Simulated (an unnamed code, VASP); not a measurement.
# One calculation of Ge, two programs

```xyz
8
Lattice="5.0124 2.8939 1.9886 -5.0124 2.8939 1.9886 0.0000 -5.7878 1.9886" Properties=species:S:1:pos:R:3 pbc="T T T"
Ge    0.0000    0.0000    4.2625
Ge    0.0000    0.0000    1.7034
Ge   -3.4828   -0.9012    2.5430
Ge    2.5219   -2.5656    2.5430
Ge    0.9609    3.4668    2.5430
Ge    3.4828    0.9012    3.4229
Ge   -2.5219    2.5656    3.4229
Ge   -0.9609   -3.4668    3.4229
```

Alike in both runs: task relaxation of cell and atoms; functional PBE; k mesh 9 × 9 × 9; occupations gaussian, width 0.1 eV; no spin polarisation.

|  | VASP | unnamed code |
| --- | --- | --- |
| version | VASP 6.6.1 | unnamed code |
| potentials or method | VASP PAW PBE potentials, release 64 (Ge_d) | scalar-relativistic, plane waves, PAW |
| plane-wave cutoff (eV) | 600 | 420 |
| valence electrons in the cell | 112 | 112 |

|  | VASP | unnamed code | unnamed code less VASP |
| --- | --- | --- | --- |
| gap on the k mesh at the Fermi level, each at its own relaxed structure (eV) | none | none | - |
| relaxed volume (Å³/atom) | 21.59 | 21.60 | +0.010 |
| relaxed length of the cell vector where the two differ most in proportion (Å) | 6.114 | 6.115 | +0.0005 |

A gap of «none» marks a metal or a gap that the smearing closes.
